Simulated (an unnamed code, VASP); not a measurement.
## Two plane-wave programs on Sc

```
CELL_PARAMETERS angstrom
5.16012 0.00000 0.00000
-2.58006 4.46880 0.00000
0.00000 0.00000 4.62481
ATOMIC_POSITIONS crystal
Sc 0.00000 0.00000 0.25000
Sc 0.00000 0.00000 0.75000
Sc 0.33333 0.66667 0.75000
Sc 0.66667 0.33333 0.25000
```

Alike in both runs: functional r2SCAN; k mesh 6 × 6 × 2; occupations gaussian, width 0.1 eV; no spin polarisation.

The unnamed code relaxed the structure, and its values are those at the end. VASP's run is a single point on that final structure, the one shown.

|  | VASP | unnamed code |
| --- | --- | --- |
| version | VASP 6.6.1 | unnamed code |
| potentials or method | VASP PAW PBE potentials, release 64 (Sc_sv) | scalar-relativistic, plane waves, PAW |
| plane-wave cutoff (eV) | 520 | 500 |
| valence electrons in the cell | 44 | 44 |

The unnamed code gave:

| Item | Value |
| --- | --- |
| gap on the k mesh at the Fermi level (eV) | none |
| pressure (GPa) | 0.0 |

Problem. What did VASP give for the same quantities?

Solution. gap on the k mesh at the Fermi level (eV): none; pressure (GPa): 0.3.

VASP's potentials were made for PBE, not for r2SCAN. A gap of «none» marks a metal or a gap that the smearing closes.

The k mesh is coarse, so the values compare programs but aren't converged.
